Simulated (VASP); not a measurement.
Sn8HO16 (a cell with a defect), 25 atoms in the cell. The cell holds a defect, 25 atoms: a = 6.827 Å, b = 6.827 Å, c = 6.476 Å, α = 90.00°, β = 90.00°, γ = 90.00°. 

```yaml
Program: VASP 6.6.1
Task: single point
Functional: PBE
Potentials_or_basis: VASP PAW PBE potentials, release 64 (Sn_d, O, H)
Cutoff: 520 eV
k_mesh: 1 × 1 × 1
Occupations: fermi-dirac, width 0.01 eV
Spin: no spin polarisation
Dipole_correction: no
Charge: 1
Further_INCAR_settings: ALGO = Normal; EDIFF = 1e-06; NBANDS = 122; NELECT = 208.0
```

Potentials or basis: VASP PAW PBE potentials, release 64 (Sn_d, O, H).

Command:

```sh
$ cat potpaw_PBE.64/Sn_d/POTCAR potpaw_PBE.64/O/POTCAR potpaw_PBE.64/H/POTCAR > POTCAR
$ mpirun -np 1 vasp_gam > vasp.out
```

Hardware: 1 thread of Intel Xeon 8481C, on a shared host.

Q: How long does it take, and how much memory?

A: It took 2.1 min on 1 thread of Intel Xeon 8481C, on a shared host, peak memory 0.33 GiB. Counts: scf iterations 16, k points 1.
